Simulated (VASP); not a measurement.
# B26P27 (a cell with a defect) in VASP: electric field gradients with PBE

Aim: the electric field gradients of B26P27 (a cell with a defect) with PBE.

All numbers are computed with VASP 6.6.1; they aren't measurements. Logs are shortened: lines on timing, memory, paths and dates and some standing lists are left out, and cuts for length are marked.

## Step 1: The cell of the first run

The cell holds a defect, 53 atoms: a = 9.614 Å, b = 9.614 Å, c = 9.614 Å, α = 60.00°, β = 60.00°, γ = 60.00°.

## Step 2: Electric field gradients, PBE (atoms taken out)

The input, INCAR:

```
ALGO = Normal
EDIFF = 1E-8
ENCUT = 520
GGA = PE
ISIF = 2
ISMEAR = -1
LASPH = True
LCHARG = False
LEFG = True
LREAL = Auto
LUSENCCL = False
LWAVE = False
NBANDS = 138
NELECT = 216.0
NELM = 100
PREC = Accurate
SIGMA = 0.01
```

The input, KPOINTS:

```
k-points
0
Gamma
  3 3 3
```

The input, POSCAR:

```
B26P27
1.0
    0.0000000000      6.7982171535      6.7982171535
    6.7982171535      0.0000000000      6.7982171535
    6.7982171535      6.7982171535      0.0000000000
B P
26 27
Direct
    0.0000000000      0.0000000000      0.3333333333
    0.0000000000      0.0000000000      0.6666666667
    0.0000000000      0.3333333333      0.0000000000
    0.0000000000      0.3333333333      0.3333333333
    0.0000000000      0.3333333333      0.6666666667
    0.0000000000      0.6666666667      0.0000000000
    0.0000000000      0.6666666667      0.3333333333
    0.0000000000      0.6666666667      0.6666666667
    0.3333333333      0.0000000000      0.0000000000
    0.3333333333      0.0000000000      0.3333333333
    0.3333333333      0.0000000000      0.6666666667
    0.3333333333      0.3333333333      0.0000000000
    0.3333333333      0.3333333333      0.3333333333
    0.3333333333      0.3333333333      0.6666666667
    0.3333333333      0.6666666667      0.0000000000
    0.3333333333      0.6666666667      0.3333333333
    0.3333333333      0.6666666667      0.6666666667
    0.6666666667      0.0000000000      0.0000000000
    0.6666666667      0.0000000000      0.3333333333
    0.6666666667      0.0000000000      0.6666666667
    0.6666666667      0.3333333333      0.0000000000
    0.6666666667      0.3333333333      0.3333333333
    0.6666666667      0.3333333333      0.6666666667
    0.6666666667      0.6666666667      0.0000000000
    0.6666666667      0.6666666667      0.3333333333
    0.6666666667      0.6666666667      0.6666666667
    0.2500000000      0.2500000000      0.2500000000
    0.2500000000      0.2500000000      0.5833333333
    0.2500000000      0.2500000000      0.9166666667
    0.2500000000      0.5833333333      0.2500000000
    0.2500000000      0.5833333333      0.5833333333
    0.2500000000      0.5833333333      0.9166666667
    0.2500000000      0.9166666667      0.2500000000
    0.2500000000      0.9166666667      0.5833333333
    0.2500000000      0.9166666667      0.9166666667
    0.5833333333      0.2500000000      0.2500000000
    0.5833333333      0.2500000000      0.5833333333
    0.5833333333      0.2500000000      0.9166666667
    0.5833333333      0.5833333333      0.2500000000
    0.5833333333      0.5833333333      0.5833333333
    0.5833333333      0.5833333333      0.9166666667
    0.5833333333      0.9166666667      0.2500000000
    0.5833333333      0.9166666667      0.5833333333
    0.5833333333      0.9166666667      0.9166666667
    0.9166666667      0.2500000000      0.2500000000
    0.9166666667      0.2500000000      0.5833333333
    0.9166666667      0.2500000000      0.9166666667
    0.9166666667      0.5833333333      0.2500000000
    0.9166666667      0.5833333333      0.5833333333
    0.9166666667      0.5833333333      0.9166666667
    0.9166666667      0.9166666667      0.2500000000
    0.9166666667      0.9166666667      0.5833333333
    0.9166666667      0.9166666667      0.9166666667
```

Potentials or basis: VASP PAW PBE potentials, release 64 (B, P).

On the command line:

```bash
$ cat potpaw_PBE.64/B/POTCAR potpaw_PBE.64/P/POTCAR > POTCAR
$ mpirun -np 1 vasp_std > vasp.out
```

OUTCAR:

```text
EDIFF = 1E-8
   ENCUT = 520
   GGA = PE
   ISIF = 2
   ISMEAR = -1
   LASPH = True
   LREAL = Auto
   NELECT = 216.0
   NELM = 100
   PREC = Accurate

 ion  position               nearest neighbor table
   1  0.000  0.000  0.333-  51 1.96  45 1.96  33 1.96  52 1.96
   2  0.000  0.000  0.667-  34 1.96  46 1.96  52 1.96  53 1.96
   3  0.000  0.333  0.000-  47 1.96  45 1.96  29 1.96  50 1.96
   4  0.000  0.333  0.333-  45 1.96  27 1.96  46 1.96  48 1.96
   5  0.000  0.333  0.667-  28 1.96  46 1.96  47 1.96  49 1.96
   6  0.000  0.667  0.000-  32 1.96  48 1.96  50 1.96  53 1.96
[... 33 lines left out ...]
  40  0.583  0.583  0.583-  17 1.96  23 1.96  25 1.96  26 1.96
  41  0.583  0.583  0.917-  15 1.96  21 1.96  26 1.96  24 1.96
  42  0.583  0.917  0.250-  10 1.96  18 1.96  19 1.96  25 1.96
  43  0.583  0.917  0.583-  11 1.96  19 1.96  26 1.96  20 1.96
  44  0.583  0.917  0.917-   9 1.96  18 1.96  20 1.96  24 1.96
  45  0.917  0.250  0.250-   4 1.96   3 1.96   1 1.96  22 1.96
  46  0.917  0.250  0.583-   2 1.96   4 1.96   5 1.96  23 1.96
  47  0.917  0.250  0.917-   3 1.96   5 1.96  21 1.96
  48  0.917  0.583  0.250-   4 1.96   6 1.96   7 1.96  25 1.96
  49  0.917  0.583  0.583-   5 1.96   7 1.96  26 1.96   8 1.96
  50  0.917  0.583  0.917-   3 1.96   6 1.96   8 1.96  24 1.96
  51  0.917  0.917  0.250-   1 1.96   7 1.96  19 1.96
  52  0.917  0.917  0.583-   1 1.96   2 1.96   8 1.96  20 1.96
  53  0.917  0.917  0.917-   2 1.96   6 1.96  18 1.96

  LATTYP: Found a face centered cubic cell.
 ALAT       =    13.5964343070

  Lattice vectors:

 A1 = (   0.0000000000,   6.7982171535,   6.7982171535)
 A2 = (   6.7982171535,   0.0000000000,   6.7982171535)
 A3 = (   6.7982171535,   6.7982171535,   0.0000000000)

Analysis of symmetry for initial positions (statically):
=====================================================================
 Subroutine PRICEL returns:
 Original cell was already a primitive cell.

 Routine SETGRP: Setting up the symmetry group for a
 face centered cubic supercell.

 Subroutine GETGRP returns: Found 24 space group operations
 (whereof 24 operations were pure point group operations)
 out of a pool of 48 trial point group operations.

The static configuration has the point symmetry T_d .

Analysis of symmetry for dynamics (positions and initial velocities):
=====================================================================
[... 742 lines left out ...]
  --------------------------------------------------------------------------------------
  -------------------------------------------------------------------------------------
  Total       40.3286249     40.3286249     40.3286249      0.0000000      0.0000000      0.0000000
  in kB      102.8274111    102.8274111    102.8274111      0.0000000      0.0000000      0.0000000
  external PRESSURE =     102.8274111 kB  Pullay stress =       0.0000000 kB

 VOLUME and BASIS-vectors are now :
 -----------------------------------------------------------------------------
  energy-cutoff  :      520.00
  volume of cell :      628.37
      direct lattice vectors                 reciprocal lattice vectors
     0.000000000  6.798217154  6.798217154    -0.073548695  0.073548695  0.073548695
     6.798217154  0.000000000  6.798217154     0.073548695 -0.073548695  0.073548695
     6.798217154  6.798217154  0.000000000     0.073548695  0.073548695 -0.073548695

 POSITION                                       TOTAL-FORCE (eV/Angst)
 -----------------------------------------------------------------------------------
      2.26607      2.26607      0.00000         0.029125      0.029125     -0.678202
      4.53214      4.53214      0.00000        -0.029125     -0.029125     -0.678202
      2.26607      0.00000      2.26607         0.029125     -0.678202      0.029125
      4.53214      2.26607      2.26607         0.123265     -0.123265     -0.123265
      6.79822      4.53214      2.26607         0.678202     -0.029125      0.029125
      4.53214      0.00000      4.53214        -0.029125     -0.678202     -0.029125
[... 45 lines left out ...]
     10.19733     10.19733     12.46340        -0.000000     -0.000000      0.776878
     12.46340     12.46340     12.46340         0.472937      0.472937      0.472937
 -----------------------------------------------------------------------------------
    total drift:                               -0.000002     -0.000002     -0.000003

  FREE ENERGIE OF THE ION-ELECTRON SYSTEM (eV)
  ---------------------------------------------------
  free  energy   TOTEN  =      -314.2249304572 eV

  energy  without entropy=     -314.2226109701  energy(sigma->0) =     -314.22377071

 Electric field gradients (V/A^2)
---------------------------------------------------------------------
 ion       V_xx      V_yy      V_zz      V_xy      V_xz      V_yz
---------------------------------------------------------------------
   1       0.200     0.200    -0.400    -2.795    -1.575    -1.575
   2       0.200     0.200    -0.400    -2.795     1.575     1.575
   3       0.200    -0.400     0.200    -1.575    -2.795    -1.575
   4      -0.000     0.000     0.000    -0.573    -0.573     0.573
   5      -0.400     0.200     0.200    -1.575     1.575     2.795
   6       0.200    -0.400     0.200     1.575    -2.795     1.575
[... 45 lines left out ...]
  52       2.559     2.559    -5.119    -8.136    -0.000    -0.000
  53      -0.000    -0.000    -0.000   -40.488   -40.488   -40.488
---------------------------------------------------------------------

 Electric field gradients after diagonalization (V/A^2)
 (convention: |V_zz| > |V_xx| > |V_yy|)
----------------------------------------------------------------------
 ion       V_xx      V_yy      V_zz     asymmetry (V_yy - V_xx)/ V_zz
----------------------------------------------------------------------
   1       2.995     0.986    -3.981       0.505
   2       2.995     0.986    -3.981       0.505
   3       2.995     0.986    -3.981       0.505
   4      -0.573    -0.573     1.146       0.000
   5       2.995     0.986    -3.981       0.505
   6       2.995     0.986    -3.981       0.505
[... 45 lines left out ...]
  52      -5.576    -5.119    10.695       0.043
  53      40.488    40.488   -80.975       0.000
----------------------------------------------------------------------

           NMR quadrupolar parameters

 Cq : quadrupolar parameter    Cq=e*Q*V_zz/h
 eta: asymmetry parameters     (V_yy - V_xx)/ V_zz
 Q  : nuclear electric quadrupole moment in mb (millibarn)
----------------------------------------------------------------------
 ion       Cq(MHz)       eta       Q (mb)
----------------------------------------------------------------------
   1      -0.010       0.505       1.000
   2      -0.010       0.505       1.000
   3      -0.010       0.505       1.000
   4       0.003       0.000       1.000
   5      -0.010       0.505       1.000
   6      -0.010       0.505       1.000
[... 45 lines left out ...]
  52       0.026       0.043       1.000
  53      -0.196       0.000       1.000
----------------------------------------------------------------------
```

Wall time 2.1 min (1 × NVIDIA H100 80GB with 1 thread of AMD EPYC 7R13 (Zen 3), shared host); peak memory 1.6 GiB.

What came out:

* Free energy: -314.2249 eV
* Largest force: 0.819 eV/Å
* Largest electric field gradient by atom: B -4.0, +1.1, +1.4, +0.6 (each value once); P +0.0, +9.1, -3.0, -81.0, +10.7 (each value once) V/Å²

Forces in eV/Å, atoms in the order of the input:
```
B    0.029  0.029 -0.678
B   -0.029 -0.029 -0.678
B    0.029 -0.678  0.029
B    0.123 -0.123 -0.123
B    0.678 -0.029  0.029
B   -0.029 -0.678 -0.029
B    0.678  0.029 -0.029
B    0.063 -0.063 -0.063
B   -0.678  0.029  0.029
B   -0.123  0.123 -0.123
B   -0.029  0.678  0.029
B   -0.123 -0.123  0.123
B    0.123  0.123  0.123
B    0.000  0.000 -0.006
B   -0.029  0.029  0.678
B    0.000 -0.006  0.000
B    0.006  0.000  0.000
B   -0.678 -0.029 -0.029
B    0.029  0.678 -0.029
B   -0.063  0.063 -0.063
B    0.029 -0.029  0.678
B   -0.006  0.000  0.000
B    0.000  0.006  0.000
B   -0.063 -0.063  0.063
B    0.000  0.000  0.006
B    0.063  0.063  0.063
P    0.000  0.000  0.000
P   -0.075 -0.075 -0.272
P    0.075  0.075 -0.272
P   -0.075 -0.272 -0.075
P    0.022 -0.022 -0.022
P    0.272  0.075 -0.075
P    0.075 -0.272  0.075
P    0.272 -0.075  0.075
P    0.473 -0.473 -0.473
P   -0.272 -0.075 -0.075
P   -0.022  0.022 -0.022
P    0.075  0.272 -0.075
P   -0.022 -0.022  0.022
P    0.022  0.022  0.022
P    0.000  0.000 -0.777
P    0.075 -0.075  0.272
P    0.000 -0.777  0.000
P    0.777  0.000  0.000
P   -0.272  0.075  0.075
P   -0.075  0.272  0.075
P   -0.473  0.473 -0.473
P   -0.075  0.075  0.272
P   -0.777  0.000  0.000
P    0.000  0.777  0.000
P   -0.473 -0.473  0.473
P    0.000  0.000  0.777
P    0.473  0.473  0.473
```

Levels at points of the mesh, in eV from the Fermi level:
| k point | band 106 | band 107 | band 108 | band 109 | band 110 | band 111 |
| --- | --- | --- | --- | --- | --- | --- |
| (0.00, 0.00, 0.00) | -0.08 | -0.08 | -0.08 | 0.09 | 0.09 | 0.19 |

Electric field gradients, principal values (V/Å²):
| atom | least | middle | greatest (by size) |
| --- | --- | --- | --- |
| 1 B | 0.986 | 2.995 | -3.981 |
| 2 B | 0.986 | 2.995 | -3.981 |
| 3 B | 0.986 | 2.995 | -3.981 |
| 4 B | -0.573 | -0.573 | 1.146 |
| 5 B | 0.986 | 2.995 | -3.981 |
| 6 B | 0.986 | 2.995 | -3.981 |
| 7 B | 0.986 | 2.995 | -3.981 |
| 8 B | -0.682 | -0.683 | 1.365 |
| 9 B | 0.986 | 2.995 | -3.981 |
| 10 B | -0.573 | -0.573 | 1.146 |
| 11 B | 0.986 | 2.995 | -3.981 |
| 12 B | -0.573 | -0.573 | 1.146 |
| 13 B | -0.573 | -0.573 | 1.146 |
| 14 B | -0.073 | -0.559 | 0.632 |
| 15 B | 0.986 | 2.995 | -3.981 |
| 16 B | -0.073 | -0.559 | 0.632 |
| 17 B | -0.073 | -0.559 | 0.632 |
| 18 B | 0.986 | 2.995 | -3.981 |
| 19 B | 0.986 | 2.995 | -3.981 |
| 20 B | -0.682 | -0.683 | 1.365 |
| 21 B | 0.986 | 2.995 | -3.981 |
| 22 B | -0.073 | -0.559 | 0.632 |
| 23 B | -0.073 | -0.559 | 0.632 |
| 24 B | -0.682 | -0.683 | 1.365 |
| 25 B | -0.073 | -0.559 | 0.632 |
| 26 B | -0.683 | -0.683 | 1.365 |
| 27 P | 0.000 | 0.000 | 0.000 |
| 28 P | -1.826 | -7.316 | 9.141 |
| 29 P | -1.826 | -7.316 | 9.141 |
| 30 P | -1.826 | -7.316 | 9.141 |
| 31 P | 1.510 | 1.511 | -3.021 |
| 32 P | -1.826 | -7.316 | 9.142 |
| 33 P | -1.826 | -7.316 | 9.141 |
| 34 P | -1.826 | -7.316 | 9.142 |
| 35 P | 40.487 | 40.488 | -80.975 |
| 36 P | -1.826 | -7.316 | 9.141 |
| 37 P | 1.510 | 1.511 | -3.021 |
| 38 P | -1.826 | -7.316 | 9.142 |
| 39 P | 1.510 | 1.511 | -3.021 |
| 40 P | 1.511 | 1.511 | -3.022 |
| 41 P | -5.119 | -5.576 | 10.695 |
| 42 P | -1.826 | -7.316 | 9.142 |
| 43 P | -5.119 | -5.576 | 10.695 |
| 44 P | -5.119 | -5.576 | 10.695 |
| 45 P | -1.826 | -7.316 | 9.141 |
| 46 P | -1.826 | -7.316 | 9.142 |
| 47 P | 40.487 | 40.488 | -80.975 |
| 48 P | -1.826 | -7.316 | 9.142 |
| 49 P | -5.119 | -5.576 | 10.695 |
| 50 P | -5.119 | -5.576 | 10.695 |
| 51 P | 40.487 | 40.488 | -80.975 |
| 52 P | -5.119 | -5.576 | 10.695 |
| 53 P | 40.488 | 40.488 | -80.975 |

Caveat: the cell carries a net charge on a neutralising background, which shifts energy and pressure; the cell differs from its parent crystal (atoms taken out); the cell is charged against a uniform background, so pressure and absolute levels hang on convention; without QUAD_EFG the Cq values of the log hold for a quadrupole moment of 1 mb, not for the nuclei.
